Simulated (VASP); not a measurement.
Crystal: Ni.

```
CELL_PARAMETERS angstrom
4.43981 0.00000 0.00000
0.00000 4.43981 0.00000
0.00000 0.00000 4.43981
ATOMIC_POSITIONS crystal
Ni 0.00000 0.00000 0.00000
Ni 0.50000 0.50000 0.50000
Ni 0.25000 0.00000 0.50000
Ni 0.75000 0.00000 0.50000
Ni 0.50000 0.25000 0.00000
Ni 0.50000 0.75000 0.00000
Ni 0.00000 0.50000 0.25000
Ni 0.00000 0.50000 0.75000
```

```yaml
Program: VASP 6.6.1
Task: relaxation of cell and atoms
Functional: BLYP
Potentials_or_basis: VASP PAW PBE potentials, release 64 (Ni)
Cutoff: 600 eV
k_mesh: 6 × 6 × 6
Occupations: fermi-dirac, width 0.1 eV
Spin: no spin polarisation
```

At the start: pressure 12.3 GPa; volume 10.94 Å³/atom.

Task: Where does the relaxation end?

Result: Over 3 steps the energy falls by 26.5 meV/atom and the volume is 11.68 Å³/atom (+6.8 %); space group Pm-3n (No. 223, to 0.1 Å) before and after.

The path:
| step | energy change (eV) | largest force (eV/Å) | pressure (GPa) | volume (Å³) |
| --- | --- | --- | --- | --- |
| 1 | 0.0000 | 0.0000 | 12.26 | 87.52 |
| 2 | -0.0864 | 0.0000 | -7.47 | 98.55 |
| 3 | -0.2119 | 0.0000 | -0.08 | 93.46 |

Final structure:
```yaml
crystal:
  lattice:
    - [4.53816, 0.00000, 0.00000]
    - [0.00000, 4.53816, 0.00000]
    - [0.00000, 0.00000, 4.53816]
  atoms:
    - { symbol: Ni, position: [0.00000, 0.00000, 0.00000] }
    - { symbol: Ni, position: [0.50000, 0.50000, 0.50000] }
    - { symbol: Ni, position: [0.25000, 0.00000, 0.50000] }
    - { symbol: Ni, position: [0.75000, 0.00000, 0.50000] }
    - { symbol: Ni, position: [0.50000, 0.25000, 0.00000] }
    - { symbol: Ni, position: [0.50000, 0.75000, 0.00000] }
    - { symbol: Ni, position: [0.00000, 0.50000, 0.25000] }
    - { symbol: Ni, position: [0.00000, 0.50000, 0.75000] }
```

Caveat: the PAW data sets were made with another functional, which shifts forces and pressure a little; the run has no spin polarisation.

Cost: the BLYP cell relaxation behind this (8 atoms in its input) took 9 min on one MPI rank of Intel Xeon 8259CL. Launch command: `mpirun -np 1 vasp_std > vasp.out`. The host was shared with other jobs.
